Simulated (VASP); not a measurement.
Ge2Sb: single point with PBE

Ge2Sb:

```
Ge Sb
1.0
     3.77639    0.00000    0.00000
    -1.88819    3.27045    0.00000
     0.00000    0.00000    6.18019
Ge Sb
2 1
Cartesian
  1.8882 1.0901 4.7099
  0.0000 2.1803 1.4703
  0.0000 0.0000 0.0000
```

The cell was generated, and may not be a known phase.

| Item | Value |
| --- | --- |
| Program | VASP 6.6.1 |
| Task | single point |
| Functional | PBE |
| Potentials or basis | VASP PAW PBE potentials, release 64 (Ge_d, Sb) |
| Cutoff | 520 eV |
| k mesh | 6 × 6 × 4 |
| Occupations | gaussian, width 0.1 eV |
| Spin | no spin polarisation |

| Quantity | Value |
| --- | --- |
| Pressure | 12.3 GPa |
| Largest force | 2.151 eV/Å |
| Band gap on the k mesh | zero (an odd number of electrons rules out a gap without spin polarisation) |

Forces in eV/Å, atoms in the order of the input:
```
Ge   0.000  0.000 -2.151
Ge   0.000  0.000  2.151
Sb   0.000  0.000  0.000
```

Stress tensor (GPa, compression positive):
```
14.84  0.00  0.00
 0.00 14.84  0.00
 0.00  0.00  7.09
```

Levels at points of the mesh, in eV from the Fermi level:
| k point | band 12 | band 13 | band 14 | band 15 | band 16 | band 17 | band 18 | band 19 | band 20 | band 21 |
| --- | --- | --- | --- | --- | --- | --- | --- | --- | --- | --- |
| (0.00, 0.00, 0.00) | -9.34 | -5.49 | -0.66 | -0.66 | 1.24 | 1.24 | 1.68 | 1.71 | 3.01 | 4.54 |
| (0.50, 0.00, 0.00) | -9.84 | -6.61 | -4.86 | -3.09 | -2.38 | -0.64 | 0.80 | 1.47 | 3.56 | 5.31 |
| (0.00, 0.00, 0.50) | -9.86 | -3.56 | -1.52 | -0.66 | -0.66 | 1.39 | 1.39 | 2.46 | 2.93 | 4.09 |
| (0.50, 0.00, 0.50) | -9.74 | -7.02 | -5.28 | -3.01 | -1.05 | -0.30 | 0.95 | 1.32 | 3.60 | 4.61 |

It took 25 s on 1 thread of Intel(R) Xeon(R) Platinum 8488C (Sapphire Rapids), on a shared host, peak memory 0.2 GiB.

Caveat: the stress differs along the axes, from 7 to 15 GPa; spin-orbit coupling is left out, which moves the levels of the heavy elements; an odd number of electrons without spin polarisation forces a metal; a magnetic or distorted state may lie lower.
